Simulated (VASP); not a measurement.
Runs of VASP 6.6.1 on Si. The structure is that of space group I4_1/amd (No. 141), or close to it. The cells are those of the table. 

```tsv
cell	gap on the mesh (eV)	pressure (GPa)
a = 3.794 Å, angles 97.5, 97.5, 137.6°, 2 atoms	none	-12.3
a = 3.782 Å, angles 97.2, 97.2, 138.6°, 2 atoms	none	(a)
a = 3.602 Å, angles 97.2, 97.2, 138.6°, 2 atoms	none	(b)
a = 3.523 Å, angles 97.5, 97.5, 137.6°, 2 atoms	none	10.6
a = 3.590 Å, angles 96.9, 96.9, 139.6°, 2 atoms	none	6.8
a = 3.482 Å, angles 98.9, 98.9, 133.6°, 2 atoms	none	9.9
a = 3.535 Å, angles 97.8, 97.8, 136.7°, 2 atoms	none	7.1
```

Alike in all rows: task single point; level LDA; potentials or basis VASP PAW LDA potentials, release 64 (Si); no spin polarisation; k mesh 26 × 26 × 26; cutoff (eV) 520; smearing gaussian 0.15 eV.

**Question.** Fill in the values left out.

**Answer.** (a) -10.9; (b) 3.1.

Caveats: the cell stands under pressure (at least some runs); the cell stands under tension (at least some runs); the stress differs along the axes, from 4 to 12 GPa (at least some runs); the stress differs along the axes, from 2 to 14 GPa (at least some runs).

A gap of «none» marks levels without a gap at the run's occupations.

Time and hardware: 7 timed runs behind this (LDA single point; inputs of 2 atoms) took 1.9 to 11 min of wall time each (median 2.1 min), on one MPI rank of Intel Xeon 6975P-C (Granite Rapids) or virtual AMD Turin. Launch command: `mpirun -np 1 vasp_std > vasp.out`. The hosts were shared, so the times are rough.
